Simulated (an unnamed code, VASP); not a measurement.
**NaHF2 in VASP and in the unnamed code**

```
Na H F
1.0
     1.73989    1.00453    4.66959
    -1.73989    1.00453    4.66959
     0.00000   -2.00905    4.66959
Na H F
1 1 2
Direct
  0.00000 0.00000 0.00000
  0.50000 0.50000 0.50000
  0.41000 0.41000 0.41000
  0.59000 0.59000 0.59000
```

Change from the starting cell: volume scaled by 1.02, PAW files.

Alike in both runs: task electric field gradients; functional LDA; k mesh 10 × 10 × 10; occupations fermi-dirac, width 0.02 eV; no spin polarisation.

|  | VASP | unnamed code |
| --- | --- | --- |
| version | VASP 6.6.1 | unnamed code |
| potentials or method | VASP PAW LDA potentials, release 64 (Na_pv, H, F) | PAW with the unnamed code's default frozen-core files, scalar-relativistic |
| plane-wave cutoff (eV) | 520 | 420 |
| valence electrons in the cell | 22 | 24 |

The unnamed code gave:

| Quantity | Value |
| --- | --- |
| gap on the k mesh at the Fermi level (eV) | 6.28 |
| pressure (GPa) | -7.7 |
| traceless stress, the component that is largest in VASP (GPa) | -11.53 |
| rms of the force components (eV/Å) | 0.909 |
| size of Vzz on the site where it differs most (V/Å²) | 117.6 |

Problem. What did VASP give for the same quantities?

Solution. gap on the k mesh at the Fermi level (eV): 6.25; pressure (GPa): -7.7; traceless stress, the component that is largest in VASP (GPa): -11.15; rms of the force components (eV/Å): 0.886; size of Vzz on the site where it differs most (V/Å²): 119.6.

LDA's correlation is that of Perdew and Zunger in VASP and of Perdew and Wang (1992) in the unnamed code. Atom by atom the forces differ by 0.022 eV/Å (rms over components). VASP's potentials hold 22 valence electrons a cell and the unnamed code's 24, so a difference there can come from the potentials and not from the codes.

How long it took:

|  | VASP | unnamed code |
| --- | --- | --- |
| wall time | not given | 4 s |
| run on | 1 core | 1 thread |
| processor | Intel Xeon Platinum 8488C (Sapphire Rapids) | Arm Neoverse V2 |
| launch command | `mpirun -np 1 vasp_std > vasp.out` | `dft run input.yaml --threads 1 --pin off --max-ram 4096MiB --backend cpu --events-out ev --progress --plain --runs-dir out` |

Each time is that of a single run on a host shared with other jobs, which can slow it. A time includes anything else that the run computed. The unnamed code was a development build. These times show the scale of the cost.
